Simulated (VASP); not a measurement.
Input of a VASP 6.6.1 run:

INCAR

```
  PREC = Accurate
  ENCUT = 520
  EDIFF = 1E-6
  ISMEAR = 0
  SIGMA = 0.15
  LREAL = False
  LASPH = True
  NELM = 60
  ALGO = Normal
  ISIF = 2
  LWAVE = False
  LCHARG = False
  GGA = PE
  NBANDS = 18
```

File KPOINTS:

```
regular mesh
0
Gamma
  14 14 14
```

POSCAR

```
BiTe
1.0
    0.0000000000      3.3320500000      3.2835250000
    3.3320500000      0.0000000000      3.2835250000
    3.3320500000      3.3320500000      0.0000000000
Bi Te
1 1
Direct
    0.0000000000      0.0000000000      0.0000000000
    0.5000000000      0.5000000000      0.5000000000
```

Potentials or basis: VASP PAW PBE potentials, release 64 (Bi_d, Te).

Command:

```bash
$ cat potpaw_PBE.64/Bi_d/POTCAR potpaw_PBE.64/Te/POTCAR > POTCAR
$ mpirun -np 1 vasp_std > vasp.out
```

(1) What does it give for the band gap on the k mesh?

(2) What does it give for the pressure?

Results:

(1) zero (an odd number of electrons rules out a gap without spin polarisation).

(2) -2.4 GPa.

Caveat: the cell differs from its parent crystal (strain +0.030 along x and y, +0.015 along z); spin-orbit coupling is left out, which moves the levels of the heavy elements; an odd number of electrons without spin polarisation forces a metal; a magnetic or distorted state may lie lower.

The PBE single point behind this (2 atoms in its input) took 2.9 min on one MPI rank of Intel Xeon 8481C. The host was shared, so the time is rough.
